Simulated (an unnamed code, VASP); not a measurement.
TiC: VASP beside the unnamed code

Contents of INCAR:

```
SYSTEM = TiC
  ALGO = Normal
  EDIFF = 1E-6
  EDIFFG = -0.001
  ENCUT = 600
  IBRION = 2
  ISIF = 3
  ISMEAR = -1
  LASPH = .TRUE.
  LCHARG = .FALSE.
  LREAL = .FALSE.
  LWAVE = .FALSE.
  NELM = 100
  NSW = 80
  PREC = Accurate
  SIGMA = 0.15
```

File KPOINTS:

```
k-points
0
G
  16 16 16
  0 0 0
```

POSCAR

```
TiC
1.0
    0.0000000000      2.1303449664      2.1303449664
    2.1303449664      0.0000000000      2.1303449664
    2.1303449664      2.1303449664      0.0000000000
Ti C
1 1
Direct
    0.0000000000      0.0000000000      0.0000000000
    0.5000000000      0.5000000000      0.5000000000
```

Input for the unnamed code:

```yaml
crystal:
  lattice:
    - [0.0, 2.1303449664, 2.1303449664]
    - [2.1303449664, 0.0, 2.1303449664]
    - [2.1303449664, 2.1303449664, 0.0]
  atoms:
    - { symbol: Ti, position: [0.0, 0.0, 0.0] }
    - { symbol: C, position: [0.5, 0.5, 0.5] }
basis:
  ecutwfc: 600.0
kpoints:
  mp_grid: { grid: [16, 16, 16] }
hamiltonian:
  xc: lda
  pseudopotentials: { kind: paw, paw: { folder: soft_1 } }
scf:
  occupations: { method: fermi_dirac, width: 0.15 }
output:
  forces: true
  stress: true
  eigenvalues: true
relax:
  adjacent_minimum: "off"
  f_tol: 0.001
  max_steps: 60
  cell: { stress_tol: 0.01 }
```

Alike in both runs: task relaxation of cell and atoms; functional LDA; k mesh 16 × 16 × 16; occupations fermi-dirac, width 0.15 eV; no spin polarisation.

|  | VASP | unnamed code |
| --- | --- | --- |
| version | VASP 6.6.1 | unnamed code |
| potentials or method | VASP PAW LDA potentials, release 64 (Ti_sv, C), cutoff 600 eV | scalar-relativistic, plane waves, PAW |
| valence electrons in the cell | 16 | 16 |

The unnamed code gave:

- gap on the k mesh at the Fermi level, each at its own relaxed structure (eV): none
- relaxed volume (Å³/atom): 9.67
- relaxed cell length with the largest relative difference (Å): 3.013

Problem. Estimate VASP's values.

Solution. gap on the k mesh at the Fermi level, each at its own relaxed structure (eV): none; relaxed volume (Å³/atom): 9.69; relaxed cell length with the largest relative difference (Å): 3.015.

LDA's correlation is that of Perdew and Zunger in VASP and of Perdew and Wang (1992) in the unnamed code. A gap of «none» marks a metal or a gap that the smearing closes.

Run times:

- unnamed code: 8.7 s of wall time on 4 threads of an AMD EPYC 7571, started by `dft run input.yaml --threads 4 --pin off --max-ram 10240MiB --backend cpu --events-out ev --progress --plain --runs-dir out`.

Each time is that of a single run on a shared host, so it is rough. The unnamed code's time covers its whole relaxation, of 4 steps. The unnamed code was a development build. These times show the scale of the cost.
